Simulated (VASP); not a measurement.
Wanted: the native input for a VASP 6.6.1 run.

```yaml
Task: single point
Functional: HSE06
Potentials_or_basis: VASP PAW PBE potentials, release 64 (Ga_d, N)
Cutoff: 520 eV
k_mesh: 8 × 8 × 8
Occupations: fermi-dirac, width 0.02 eV
Spin: no spin polarisation
Dipole_correction: no
Grid_for_exact_exchange_PRECFOCK: Normal
Further_INCAR_settings: ALGO = Normal; EDIFF = 1e-06; NBANDS = 16
Share_of_exact_exchange: 0.25
Screening_parameter: 0.2079 1/Å
```

GaN:

```xyz
2
Lattice="0.0000 2.1718 2.1718 2.1718 0.0000 2.1718 2.1718 2.1718 0.0000" Properties=species:S:1:pos:R:3 pbc="T T T"
Ga    0.0000    0.0000    0.0000
N     2.1718    2.1718    2.1718
```

This cell differs from its parent crystal: strain +3.0%.

One way to write it, as run:

POSCAR

```
GaN
1.0
    0.0000000000      2.1717706913      2.1717706913
    2.1717706913      0.0000000000      2.1717706913
    2.1717706913      2.1717706913      0.0000000000
Ga N
1 1
Direct
    0.0000000000      0.0000000000      0.0000000000
    0.5000000000      0.5000000000      0.5000000000
```

INCAR.step1

```
SYSTEM = GaN
PREC = Accurate ; ENCUT = 520
EDIFF = 1E-5 ; ISMEAR = -1
SIGMA = 0.02 ; LREAL = .FALSE.
LASPH = .TRUE. ; NELM = 100
ALGO = Normal ; ISIF = 2
LWAVE = .TRUE. ; LCHARG = .FALSE.
NBANDS = 16 ; GGA = PE
KPAR = 4
```

INCAR.step2

```
SYSTEM = GaN
PREC = Accurate ; ENCUT = 520
EDIFF = 1E-6 ; ISMEAR = -1
SIGMA = 0.02 ; LREAL = .FALSE.
LASPH = .TRUE. ; NELM = 100
ALGO = Normal ; ISIF = 2
LWAVE = .FALSE. ; LCHARG = .FALSE.
GGA = PE ; LHFCALC = .TRUE.
HFSCREEN = 0.2079 ; PRECFOCK = Normal
NBANDS = 16 ; ISTART = 1
KPAR = 4
```

KPOINTS

```
regular mesh
0
G
  8 8 8
  0 0 0
```

Potentials or basis: VASP PAW PBE potentials, release 64 (Ga_d, N).

Command:

```bash
$ cat potpaw_PBE.64/Ga_d/POTCAR potpaw_PBE.64/N/POTCAR > POTCAR
$ cp INCAR.step1 INCAR
$ mpirun -np 4 vasp_std > vasp.out
$ cp INCAR.step2 INCAR
$ mpirun -np 4 vasp_std > vasp.out
```

Results of the run:

```yaml
Pressure: -18.3 GPa
Band_gap_on_the_k_mesh: 1.28 eV (least direct gap 2.94 eV)
```

Caveat: the cell differs from its parent crystal (strain +3.0%); the cell stands under tension; the structure was generated, so it needn't be the stable form of GaN; the PAW data sets were made with another functional, which shifts forces and pressure a little.

It took 63 min on 4 MPI ranks on Oxide Virtual Turin-like Processor, on a shared host, peak memory 0.22 GiB a rank.
